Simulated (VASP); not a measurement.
# Sm (Im-3m) in VASP: notebook

Runs on Sm. Level: PBE. Tasks: single point.

Program: VASP 6.6.1. These are calculated values, not measurements. Logs are shortened: lines on timing, memory, paths and dates and some standing lists are left out, and cuts for length are marked.

### Step 1. The cell of the first run

It takes space group Im-3m (No. 229, cubic). The conventional cell has a = 4.076 Å, b = 4.076 Å, c = 4.076 Å, α = 90.00°, β = 90.00°, γ = 90.00°. Within 4.6 Å of Sm (site symmetry m-3m) lie 14 Sm at 3.53 to 4.08 Å.

This isn't the form of Sm at room conditions, which is rhombohedral.

### Step 2. Single point, PBE, collinear spin, ferromagnetic start (33.86 Å³/atom)

INCAR

```
ALGO = Normal
EDIFF = 1E-6
ENCUT = 600
GGA = PE
GGA_COMPAT = False
ISIF = 2
ISMEAR = 0
ISPIN = 2
LASPH = True
LCHARG = False
LMAXMIX = 6
LORBIT = 11
LREAL = False
LWAVE = False
MAGMOM = 6.5
NBANDS = 18
NELM = 200
PREC = Accurate
SIGMA = 0.05
```

KPOINTS

```
k-points
0
Gamma
  8 8 8
```

POSCAR

```
Sm
1.0
   -2.0381221214      2.0381221214      2.0381221214
    2.0381221214     -2.0381221214      2.0381221214
    2.0381221214      2.0381221214     -2.0381221214
Sm
1
Direct
    0.0000000000      0.0000000000      0.0000000000
```

Potentials or basis: VASP PAW PBE potentials, release 64 (Sm).

Command:

```bash
> cat potpaw_PBE.64/Sm/POTCAR > POTCAR
> mpirun -np 1 vasp_std > vasp.out
```

OUTCAR:

```text
EDIFF = 1E-6
   ENCUT = 600
   GGA = PE
   ISIF = 2
   ISMEAR = 0
   ISPIN = 2
   LASPH = True
   LORBIT = 11
   LREAL = False
   NELM = 200
   PREC = Accurate

 ion  position               nearest neighbor table
   1  0.000  0.000  0.000-

  LATTYP: Found a body centered cubic cell.
 ALAT       =     4.0762442428

  Lattice vectors:

 A1 = (  -2.0381221214,   2.0381221214,   2.0381221214)
 A2 = (   2.0381221214,  -2.0381221214,   2.0381221214)
 A3 = (   2.0381221214,   2.0381221214,  -2.0381221214)

Analysis of symmetry for initial positions (statically):
=====================================================================
 Subroutine PRICEL returns:
 Original cell was already a primitive cell.

 Routine SETGRP: Setting up the symmetry group for a
 body centered cubic supercell.

 Subroutine GETGRP returns: Found 48 space group operations
 (whereof 48 operations were pure point group operations)
 out of a pool of 48 trial point group operations.

The static configuration has the point symmetry O_h .

Analysis of symmetry for dynamics (positions and initial velocities):
=====================================================================
 Subroutine PRICEL returns:
 Original cell was already a primitive cell.

 Routine SETGRP: Setting up the symmetry group for a
 body centered cubic supercell.

 Subroutine GETGRP returns: Found 48 space group operations
 (whereof 48 operations were pure point group operations)
 out of a pool of 48 trial point group operations.

The dynamic configuration has the point symmetry O_h .

Analysis of structural, dynamic, and magnetic symmetry:
=====================================================================
 Subroutine PRICEL returns:
 Original cell was already a primitive cell.

 Routine SETGRP: Setting up the symmetry group for a
 body centered cubic supercell.

 Subroutine GETGRP returns: Found 48 space group operations
 (whereof 48 operations were pure point group operations)
 out of a pool of 48 trial point group operations.

The overall configuration has the point symmetry O_h .

 Subroutine INISYM returns: Found 48 space group operations
 (whereof 48 operations are pure point group operations),
 and found     1 'primitive' translations

----------------------------------------------------------------------------------------

                                     Primitive cell

  volume of cell :      33.8650

  direct lattice vectors                    reciprocal lattice vectors
    -2.038122121  2.038122121  2.038122121     0.000000000  0.245323867  0.245323867
[... 101 lines left out ...]
   IALGO  =     38    algorithm
   IMIX   =      4    mixing-type and parameters
     AMIX     =   0.40;   BMIX     =  1.00
     AMIX_MAG =   1.60;   BMIX_MAG =  1.00
  volume/ion in A,a.u.               =      33.86       228.53
  Fermi-wavevector in a.u.,A,eV,Ry     =   1.275062  2.409518 22.120121  1.625783
  Thomas-Fermi vector in A             =   2.407795
   LORBIT       =     11    0 simple, 1 ext, 2 COOP (PROOUT), +10 PAW based schemes
   GGA     = PE    functional components
   LHFCALC =     F    Hartree Fock is set to
   AEXX    =    0.0000 exact exchange contribution
   IVDW    =     0    specifies the selected vdW correction
   LEPSILON=     F    determine dielectric tensor
   LRPA    =     F    only Hartree local field effects (RPA)
 spin polarized calculation
 Gauss-broadening in eV      SIGMA  =   0.05
  energy-cutoff  :      600.00
  volume of cell :       33.86
 maximum number of plane-waves:      1157
   NGX = 15   NGY = 15   NGZ = 15

 number of electron      16.0000000 magnetization       6.2575195

 Free energy of the ion-electron system (eV)
  ---------------------------------------------------
  ext. energy  EPLUGINS =         0.00000000
  ---------------------------------------------------
  free energy    TOTEN  =        -9.23701084 eV

  energy without entropy =       -9.22292424  energy(sigma->0) =       -9.22996754

 E-fermi :   3.0357     XC(G=0):  -9.8016

 val. band max:        3.0346373138   @ k =   0.3750   0.1250   0.0000
 cond. band min:       3.0357566524   @ k =   0.2500   0.2500   0.1250
 fundamental gap:      0.0011193386
 Fermi energy:         3.0357211789

 spin component 1

 k-point     1 :       0.0000    0.0000    0.0000
  band No.  band energies     occupation
      1     -36.9669      1.00000
      2     -16.0912      1.00000
      3     -16.0912      1.00000
      4     -16.0912      1.00000
      5      -1.3483      1.00000
      6       2.7638      1.00000
[... 493 lines left out ...]
     17       8.4748      0.00000
     18      13.7266      0.00000

 [... further k-points ...]

 spin component 2

 k-point     1 :       0.0000    0.0000    0.0000
  band No.  band energies     occupation
      1     -34.3317      1.00000
      2     -14.0654      1.00000
      3     -14.0654      1.00000
      4     -14.0654      1.00000
      5      -0.3645      1.00000
      6       6.0452      0.00000
[... 493 lines left out ...]
     17       9.8380      0.00000
     18      14.9794      0.00000

 [... further k-points ...]

------------------------ aborting loop because EDIFF is reached ----------------------------------------

  FORCE on cell =-STRESS in cart. coord.  units (eV):
  Direction    XX          YY          ZZ          XY          YZ          ZX
  --------------------------------------------------------------------------------------
  -------------------------------------------------------------------------------------
  Total        0.5797964      0.5797964      0.5797964      0.0000000      0.0000000     -0.0000000
  in kB       27.4306123     27.4306123     27.4306123      0.0000000      0.0000000     -0.0000000
  external PRESSURE =      27.4306123 kB  Pullay stress =       0.0000000 kB

 VOLUME and BASIS-vectors are now :
 -----------------------------------------------------------------------------
  energy-cutoff  :      600.00
  volume of cell :       33.86
      direct lattice vectors                 reciprocal lattice vectors
    -2.038122121  2.038122121  2.038122121     0.000000000  0.245323867  0.245323867
     2.038122121 -2.038122121  2.038122121     0.245323867  0.000000000  0.245323867
     2.038122121  2.038122121 -2.038122121     0.245323867  0.245323867  0.000000000

 POSITION                                       TOTAL-FORCE (eV/Angst)
 -----------------------------------------------------------------------------------
      0.00000      0.00000      0.00000        -0.000000     -0.000000     -0.000000
 -----------------------------------------------------------------------------------
    total drift:                               -0.000000     -0.000000     -0.000000

  FREE ENERGIE OF THE ION-ELECTRON SYSTEM (eV)
  ---------------------------------------------------
  free  energy   TOTEN  =        -9.2370108351 eV

  energy  without entropy=       -9.2229242378  energy(sigma->0) =       -9.22996754

 total charge

# of ion       s       p       d       f       tot
--------------------------------------------------
    1        2.084   5.610   0.451   5.507  13.652

 magnetization (x)

# of ion       s       p       d       f       tot
--------------------------------------------------
    1       -0.007  -0.067   0.181   5.498   5.606
```

OSZICAR:

```text
N       E                     dE             d eps       ncg     rms          rms(c)
DAV:   1     0.967402964379E+02    0.96740E+02   -0.64976E+03  2624   0.426E+03
DAV:   2     0.672230591480E+01   -0.90018E+02   -0.80590E+02  2596   0.268E+02
DAV:   3    -0.597825900860E+01   -0.12701E+02   -0.12332E+02  3166   0.973E+01
DAV:   4    -0.723943756899E+01   -0.12612E+01   -0.12274E+01  4044   0.248E+01
[... 14 lines left out ...]
DAV:  19    -0.923700865387E+01   -0.69445E-05   -0.69593E-04  3638   0.321E-01    0.970E-02
DAV:  20    -0.923699809096E+01    0.10563E-04   -0.18539E-04  3446   0.151E-01    0.681E-02
DAV:  21    -0.923699206010E+01    0.60309E-05   -0.15993E-03  3044   0.507E-01    0.583E-02
DAV:  22    -0.923701052728E+01   -0.18467E-04   -0.41044E-04  3120   0.272E-01    0.114E-02
DAV:  23    -0.923701083512E+01   -0.30784E-06   -0.44724E-06  2784   0.218E-02
   1 F= -.92370108E+01 E0= -.92299675E+01  d E =-.140866E-01  mag=     6.2582
```

stdout:

```text
POSCAR found type information on POSCAR Sm
 POSCAR found :  1 types and       1 ions
 scaLAPACK will be used
 LDA part: xc-table for (Slater+PW92), standard interpolation
 POSCAR, INCAR and KPOINTS ok, starting setup
 FFT: planning ... GRIDC
 FFT: planning ... GRID_SOFT
 FFT: planning ... GRID
 WAVECAR not read
 entering main loop
```

It took 2.4 min on 1 thread of Intel Xeon (Emerald Rapids), shared host; peak memory 0.2 GiB.

What came out:

```yaml
Free_energy: -9.2370 eV
Pressure: 2.7 GPa
Net_moment: 6.26 μB per cell
Site_moments: Sm +5.61 μB
Valence_electrons_inside_the_program's_atomic_spheres: Sm 13.65
```

Caveat: the magnetic or orbital state may not be the lowest; spin-orbit coupling is left out, which moves the levels of the heavy elements; semilocal functionals describe open f shells poorly, which spoils levels, moments and volumes.

### Step 3. Single point, PBE, collinear spin, ferromagnetic start (37.93 Å³/atom)

This run uses another cell than the first one, of 37.93 Å³/atom.

INCAR, as its differences from that of step 2:

```diff
@@ -9,3 +9,4 @@
 LASPH = True
-LCHARG = False
+LCHARG = True
+LELF = True
 LMAXMIX = 6
@@ -13,4 +14,5 @@
 LREAL = False
+LVHAR = True
 LWAVE = False
-MAGMOM = 6.5
+MAGMOM = 6.55
 NBANDS = 18
```

KPOINTS is that of step 2.

POSCAR

```
Sm
1.0
   -2.1165874188      2.1165874188      2.1165874188
    2.1165874188     -2.1165874188      2.1165874188
    2.1165874188      2.1165874188     -2.1165874188
Sm
1
Direct
    0.0000000000      0.0000000000      0.0000000000
```

Potentials or basis: VASP PAW PBE potentials, release 64 (Sm).

Command:

```bash
> cat potpaw_PBE.64/Sm/POTCAR > POTCAR
> mpirun -np 1 vasp_std > vasp.out
```

OUTCAR:

```text
EDIFF = 1E-6
   ENCUT = 600
   GGA = PE
   ISIF = 2
   ISMEAR = 0
   ISPIN = 2
   LASPH = True
   LORBIT = 11
   LREAL = False
   NELM = 200
   PREC = Accurate

 ion  position               nearest neighbor table
   1  0.000  0.000  0.000-

  LATTYP: Found a body centered cubic cell.
 ALAT       =     4.2331748376

  Lattice vectors:

 A1 = (  -2.1165874188,   2.1165874188,   2.1165874188)
 A2 = (   2.1165874188,  -2.1165874188,   2.1165874188)
 A3 = (   2.1165874188,   2.1165874188,  -2.1165874188)

Analysis of symmetry for initial positions (statically):
=====================================================================
 Subroutine PRICEL returns:
 Original cell was already a primitive cell.

[... 1211 lines left out ...]
  Total       -0.1397736     -0.1397736     -0.1397736     -0.0000000     -0.0000000      0.0000000
  in kB       -5.9042808     -5.9042808     -5.9042808     -0.0000000     -0.0000000      0.0000000
  external PRESSURE =      -5.9042808 kB  Pullay stress =       0.0000000 kB

 VOLUME and BASIS-vectors are now :
 -----------------------------------------------------------------------------
  energy-cutoff  :      600.00
  volume of cell :       37.93
      direct lattice vectors                 reciprocal lattice vectors
    -2.116587419  2.116587419  2.116587419     0.000000000  0.236229317  0.236229317
     2.116587419 -2.116587419  2.116587419     0.236229317  0.000000000  0.236229317
     2.116587419  2.116587419 -2.116587419     0.236229317  0.236229317  0.000000000

 POSITION                                       TOTAL-FORCE (eV/Angst)
 -----------------------------------------------------------------------------------
      0.00000      0.00000      0.00000         0.000000      0.000000      0.000000
 -----------------------------------------------------------------------------------
    total drift:                               -0.000000      0.000000      0.000000

  FREE ENERGIE OF THE ION-ELECTRON SYSTEM (eV)
  ---------------------------------------------------
  free  energy   TOTEN  =        -9.2789875405 eV

  energy  without entropy=       -9.2651186182  energy(sigma->0) =       -9.27205308

 total charge

# of ion       s       p       d       f       tot
--------------------------------------------------
    1        2.076   5.624   0.385   5.540  13.625

 magnetization (x)

# of ion       s       p       d       f       tot
--------------------------------------------------
    1       -0.007  -0.062   0.216   5.536   5.683
```

OSZICAR:

```text
N       E                     dE             d eps       ncg     rms          rms(c)
DAV:   1     0.105654654709E+03    0.10565E+03   -0.65452E+03  2586   0.413E+03
DAV:   2     0.952727281083E+01   -0.96127E+02   -0.83976E+02  2702   0.267E+02
[... 52 lines left out ...]
DAV:  55    -0.927883868304E+01   -0.68024E-04   -0.31063E-04  3324   0.182E-01    0.164E-01
DAV:  56    -0.927890463610E+01   -0.65953E-04   -0.37729E-04  3230   0.200E-01    0.155E-01
DAV:  57    -0.927895613105E+01   -0.51495E-04   -0.24011E-04  3336   0.158E-01    0.160E-01
DAV:  58    -0.927897367689E+01   -0.17546E-04   -0.31958E-05  3950   0.520E-02    0.166E-01
DAV:  59    -0.927898770145E+01   -0.14025E-04   -0.17369E-05  3062   0.424E-02    0.169E-01
DAV:  60    -0.927898754048E+01    0.16097E-06   -0.84339E-07  1738   0.343E-03
   1 F= -.92789875E+01 E0= -.92720531E+01  d E =-.138689E-01  mag=     6.5415
```

stdout:

```text
POSCAR found type information on POSCAR Sm
 POSCAR found :  1 types and       1 ions
 scaLAPACK will be used
 LDA part: xc-table for (Slater+PW92), standard interpolation
 POSCAR, INCAR and KPOINTS ok, starting setup
 FFT: planning ... GRIDC
 FFT: planning ... GRID_SOFT
 FFT: planning ... GRID
 WAVECAR not read
 entering main loop
```

Run time: 6.3 min. Hardware: 1 thread of Intel Xeon 8481C, shared host; peak memory 0.23 GiB.

Results:

```
Free energy                                           : -9.2790 eV
Pressure                                              : -0.6 GPa
Net moment                                            : 6.55 μB per cell
Site moments                                          : Sm +5.68 μB
Valence electrons inside the program's atomic spheres : Sm 13.62
```

Caveat: the magnetic or orbital state may not be the lowest; spin-orbit coupling is left out, which moves the levels of the heavy elements; semilocal functionals describe open f shells poorly, which spoils levels, moments and volumes. The state reached can hang on the start; a lower one may exist.
